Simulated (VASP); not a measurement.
# GaP (Imm2) in VASP: a series of runs, part 2 of 2

VASP 6.6.1. Earlier steps stand in the parts before.

## Step 4: Single point, r2SCAN (strain +0.0075 x Voigt [0, 0, 0, 0, 0, 1])

Contents of POSCAR:

```
GaP
1.0
    0.0102196875      2.7252500000      2.7252500000
    2.7252500000      0.0102196875      2.7252500000
    2.7354696875      2.7354696875      0.0000000000
Ga P
1 1
Direct
    0.0000000000      0.0000000000      0.0000000000
    0.7500000000      0.7500000000      0.7500000000
```

Contents of INCAR.step1:

```
SYSTEM = GaP
ALGO = Normal
EDIFF = 1E-4
ENCUT = 520
GGA = PE
ISMEAR = 0
LASPH = .TRUE.
LCHARG = .FALSE.
LREAL = .FALSE.
LWAVE = .TRUE.
NBANDS = 16
NELM = 100
PREC = Accurate
SIGMA = 0.05
```

Contents of INCAR.step2:

```
SYSTEM = GaP
ALGO = Normal
EDIFF = 1E-6
ENCUT = 520
ISIF = 2
ISMEAR = 0
ISTART = 1
LASPH = .TRUE.
LCHARG = .FALSE.
LMIXTAU = .TRUE.
LREAL = .FALSE.
LWAVE = .FALSE.
METAGGA = R2SCAN
NBANDS = 16
NELM = 100
PREC = Accurate
SIGMA = 0.05
```

Contents of KPOINTS:

```
k-points
0
G
  8 8 8
  0 0 0
```

Potentials or basis: VASP PAW PBE potentials, release 64 (Ga_d, P).

Run with:

```sh
cat potpaw_PBE.64/Ga_d/POTCAR potpaw_PBE.64/P/POTCAR > POTCAR
cp INCAR.step1 INCAR
mpirun -np 1 vasp_std > vasp.out
cp INCAR.step2 INCAR
mpirun -np 1 vasp_std > vasp.out
```

OUTCAR:

```text
SYSTEM = GaP
   EDIFF = 1E-6
   ENCUT = 520
   ISIF = 2
   ISMEAR = 0
   ISTART = 1
   LASPH = .TRUE.
   LREAL = .FALSE.
   METAGGA = R2SCAN
   NELM = 100
   PREC = Accurate

 ion  position               nearest neighbor table
   1  0.000  0.000  0.000-   2 2.35   2 2.35   2 2.37   2 2.37
   2  0.750  0.750  0.750-   1 2.35   1 2.35   1 2.37   1 2.37

  LATTYP: Found a body centered orthorhombic cell.
 ALAT       =     3.8396326902
 B/A-ratio  =     1.0075282309
 C/A-ratio  =     1.4195368255

  Lattice vectors:

 A1 = (   2.7252500000,   0.0102196875,  -2.7252500000)
 A2 = (  -2.7252500000,  -0.0102196875,  -2.7252500000)
 A3 = (   0.0102196875,   2.7252500000,   2.7252500000)

Analysis of symmetry for initial positions (statically):
=====================================================================
 Subroutine PRICEL returns:
 Original cell was already a primitive cell.

 Routine SETGRP: Setting up the symmetry group for a
 body centered orthorhombic supercell.

 Subroutine GETGRP returns: Found  4 space group operations
 (whereof  4 operations were pure point group operations)
 out of a pool of  8 trial point group operations.

The static configuration has the point symmetry C_2v.

[... 162 lines left out ...]

 val. band max:        4.4750053871   @ k =   0.0000   0.0000   0.0000
 cond. band min:       6.3625124523   @ k =   0.3750   0.3750   0.0000
 fundamental gap:      1.8875070652
 Fermi energy:         4.7679955500

 k-point     1 :       0.0000    0.0000    0.0000
  band No.  band energies     occupation
      1     -10.5283      2.00000
      2     -10.5272      2.00000
      3     -10.5261      2.00000
      4     -10.4135      2.00000
      5     -10.4134      2.00000
      6      -8.5595      2.00000
[... 433 lines left out ...]
      3     -10.5057      2.00000
      4     -10.4211      2.00000
      5     -10.4068      2.00000
      6      -7.7972      2.00000
[... 8 lines left out ...]
     15      15.0001      0.00000
     16      16.2748      0.00000

 [... further k-points ...]

------------------------ aborting loop because EDIFF is reached ----------------------------------------

  FORCE on cell =-STRESS in cart. coord.  units (eV):
  Direction    XX          YY          ZZ          XY          YZ          ZX
  --------------------------------------------------------------------------------------
  -------------------------------------------------------------------------------------
  Total       -0.0008090     -0.0008090     -0.0017957     -0.1807512      0.0000000      0.0000000
  in kB       -0.0320188     -0.0320188     -0.0710708     -7.1539994      0.0000000      0.0000000
  external PRESSURE =      -0.0450361 kB  Pullay stress =       0.0000000 kB

 VOLUME and BASIS-vectors are now :
 -----------------------------------------------------------------------------
  energy-cutoff  :      520.00
  volume of cell :       40.48
      direct lattice vectors                 reciprocal lattice vectors
     0.010219687  2.725250000  2.725250000    -0.184160007  0.184160007  0.183469406
     2.725250000  0.010219687  2.725250000     0.184160007 -0.184160007  0.183469406
     2.735469688  2.735469688  0.000000000     0.182783967  0.182783967 -0.183469406

 POSITION                                       TOTAL-FORCE (eV/Angst)
 -----------------------------------------------------------------------------------
      0.00000      0.00000      0.00000         0.000000      0.000000     -0.054792
      4.10320      4.10320      4.08788        -0.000000     -0.000000      0.054792
 -----------------------------------------------------------------------------------
    total drift:                               -0.000005     -0.000005      0.001231

  FREE ENERGIE OF THE ION-ELECTRON SYSTEM (eV)
  ---------------------------------------------------
  free  energy   TOTEN  =       -21.4624098511 eV

  energy  without entropy=      -21.4624098511  energy(sigma->0) =      -21.46240985
```

OUTCAR.step1:

```text
SYSTEM = GaP
   EDIFF = 1E-4
   ENCUT = 520
   GGA = PE
   ISMEAR = 0
   LASPH = .TRUE.
   LREAL = .FALSE.
[... 679 lines left out ...]
      0.00000      0.00000      0.00000         0.000000      0.000000     -0.058430
      4.10320      4.10320      4.08788        -0.000000     -0.000000      0.058430
 -----------------------------------------------------------------------------------
    total drift:                               -0.000002     -0.000002     -0.000303

  FREE ENERGIE OF THE ION-ELECTRON SYSTEM (eV)
  ---------------------------------------------------
  free  energy   TOTEN  =        -9.1153934526 eV

  energy  without entropy=       -9.1153934526  energy(sigma->0) =       -9.11539345
```

Run time: 2.2 min. Hardware: 1 thread of Intel Xeon 6975P-C (Granite Rapids), shared host; peak memory 0.21 GiB.

Results:

| Property | Result |
| --- | --- |
| Free energy | -21.4624 eV |
| Pressure | 0.0 GPa |
| Largest force | 0.055 eV/Å |
| Band gap on the k mesh | 1.89 eV (least direct gap 2.33 eV) |

Forces on the atoms (eV/Å):
```
Ga   0.000  0.000 -0.055
P    0.000  0.000  0.055
```

Stress tensor (GPa, compression positive):
```
 0.00 -0.72  0.00
-0.72  0.00  0.00
 0.00  0.00 -0.01
```

Levels at points of the mesh, in eV from the valence-band top:
```
           k point  band 7  band 8  band 9  band 10  band 11  band 12
(0.00, 0.00, 0.00)   -0.03   -0.01    0.00     2.33     4.12     4.18
(0.50, 0.00, 0.00)   -6.86   -1.20   -1.20     1.99     5.00     5.06
(0.50, 0.50, 0.00)   -6.97   -2.85   -2.77     1.89     2.10    11.33
(0.00, 0.00, 0.50)   -6.85   -1.16   -1.16     2.06     5.03     5.09
(0.50, 0.00, 0.50)   -6.97   -2.81   -2.81     1.90     2.09    11.33
```

Caveat: the cell differs from its parent crystal (strain +0.0075 x Voigt [0, 0, 0, 0, 0, 1]); the PAW data sets were made with another functional, which shifts forces and pressure a little.

## Step 5: Single point, r2SCAN (strain +0.0025 x Voigt [0, 0, 0, 0, 0, 1])

Contents of POSCAR:

```
GaP
1.0
    0.0034065625      2.7252500000      2.7252500000
    2.7252500000      0.0034065625      2.7252500000
    2.7286565625      2.7286565625      0.0000000000
Ga P
1 1
Direct
    0.0000000000      0.0000000000      0.0000000000
    0.7500000000      0.7500000000      0.7500000000
```

Contents of INCAR.step1:

```
PREC = Accurate ; ENCUT = 520
ISMEAR = 0 ; SIGMA = 0.05
LREAL = F ; LASPH = T
NELM = 80 ; NBANDS = 16
GGA = PE ; ALGO = Normal
EDIFF = 1E-4 ; LWAVE = T
LCHARG = F
```

Contents of INCAR.step2:

```
PREC = Accurate ; ENCUT = 520
EDIFF = 1E-6 ; ISMEAR = 0
SIGMA = 0.05 ; LREAL = F
LASPH = T ; NELM = 80
ALGO = Normal ; ISIF = 2
LWAVE = F ; LCHARG = F
METAGGA = R2SCAN ; LMIXTAU = T
NBANDS = 16 ; ISTART = 1
```

Contents of KPOINTS:

```
Automatic mesh
0
Gamma
  8 8 8
```

Run with:

```sh
cat potpaw_PBE.64/Ga_d/POTCAR potpaw_PBE.64/P/POTCAR > POTCAR
cp INCAR.step1 INCAR
mpirun -np 1 vasp_std > vasp.out
cp INCAR.step2 INCAR
mpirun -np 1 vasp_std > vasp.out
```

It took 2.1 min on 1 thread of Intel Xeon 6975P-C (Granite Rapids), shared host; peak memory 0.21 GiB.

Results (log left out):

```yaml
Free_energy: -21.4630 eV
Pressure: 0.0 GPa
Largest_force: 0.018 eV/Å
Band_gap_on_the_k_mesh: 1.90 eV (least direct gap 2.34 eV)
```

Forces in eV/Å, atoms in the order of the input:
```
Ga   0.000  0.000 -0.018
P    0.000  0.000  0.018
```

Stress tensor (GPa, compression positive):
```
-0.01 -0.24  0.00
-0.24 -0.01  0.00
 0.00  0.00 -0.01
```

Levels at points of the mesh, in eV from the valence-band top:
```
           k point  band 5  band 6  band 7  band 8  band 9  band 10  band 11  band 12  band 13  band 14
(0.00, 0.00, 0.00)  -14.88  -13.03   -0.01    0.00    0.00     2.34     4.17     4.19     4.21     9.46
(0.50, 0.00, 0.00)  -14.87  -10.86   -6.85   -1.18   -1.18     2.02     5.04     5.06     8.82    11.64
(0.50, 0.50, 0.00)  -14.86   -9.93   -6.96   -2.82   -2.79     1.91     2.10    11.34    11.35    12.01
(0.00, 0.00, 0.50)  -14.87  -10.87   -6.85   -1.17   -1.17     2.05     5.05     5.07     8.83    11.63
(0.50, 0.00, 0.50)  -14.86   -9.93   -6.96   -2.80   -2.80     1.91     2.10    11.35    11.35    12.01
```

Caveat: the cell differs from its parent crystal (strain +0.0025 x Voigt [0, 0, 0, 0, 0, 1]); the PAW data sets were made with another functional, which shifts forces and pressure a little. A k mesh can miss the band edges.

## Step 6: Overview

```tsv
cell	gap on the mesh (eV)	pressure (GPa)	largest force (eV/Å)
a = 3.854, b = 3.854, c = 3.888 Å, angles 59.7, 59.7, 59.4°, 2 atoms	1.83	0.0	0.13
a = 3.854, b = 3.854, c = 3.878 Å, angles 59.8, 59.8, 59.6°, 2 atoms	1.86	0.0	0.09
a = 3.854, b = 3.854, c = 3.869 Å, angles 59.9, 59.9, 59.8°, 2 atoms	1.89	0.0	0.05
a = 3.854, b = 3.854, c = 3.859 Å, angles 60.0°, 2 atoms	1.90	0.0	0.02
```

Alike in all rows: task single point; level r2SCAN; potentials or basis VASP PAW PBE potentials, release 64 (Ga_d, P); no spin polarisation; k mesh 8 × 8 × 8; cutoff (eV) 520; smearing gaussian 0.05 eV.

Caveats: the PAW data sets were made with another functional, which shifts forces and pressure a little.

Absolute energies hang on the potentials; compare differences alone.
